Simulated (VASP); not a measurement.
Crystal: ZrTaC2.

```
CELL_PARAMETERS angstrom
1.61627 0.93316 5.30647
-1.61627 0.93316 5.30647
0.00000 -1.86631 5.30647
ATOMIC_POSITIONS crystal
Zr 0.00000 0.00000 0.00000
Ta 0.50000 0.50000 0.50000
C 0.75473 0.75473 0.75473
C 0.24527 0.24527 0.24527
```

Base run:

| Item | Value |
| --- | --- |
| Program | VASP 6.6.1 |
| Functional | BLYP |
| Potentials or basis | VASP PAW PBE potentials, release 64 (Zr_sv, Ta_pv, C) |
| Cutoff | 600 eV |
| k mesh | 9 × 9 × 9 |
| Occupations | fermi-dirac, width 0.15 eV |
| Spin | no spin polarisation |

Its results: band gap on the k mesh zero (an odd number of electrons rules out a gap without spin polarisation); pressure 10.6 GPa; largest force 0.124 eV/Å.

Question: The run is repeated on the same cell with these changes: functional from BLYP to PBEsol. What comes out?

Answer: Band gap on the k mesh zero (an odd number of electrons rules out a gap without spin polarisation); pressure -5.6 GPa; largest force 0.033 eV/Å.

PBEsol binds more tightly than BLYP, so the same cell stands under less pressure.

Caveats: the PAW data sets were made with another functional, which shifts forces and pressure a little; spin-orbit coupling is left out, which moves the levels of the heavy elements; an odd number of electrons without spin polarisation forces a metal; a magnetic or distorted state may lie lower; the cell stands under pressure (at least some runs); the cell stands under tension (at least some runs).

Wall time of the runs with 4 atoms in the input: PBEsol single point, 5.4 min; BLYP single point, 6.5 min. They ran on one MPI rank of AMD EPYC 7R32 (Zen 2). Launch command: `mpirun -np 1 vasp_std > vasp.out`. Each time covers all that its run computed. The hosts were shared, so the times are rough.
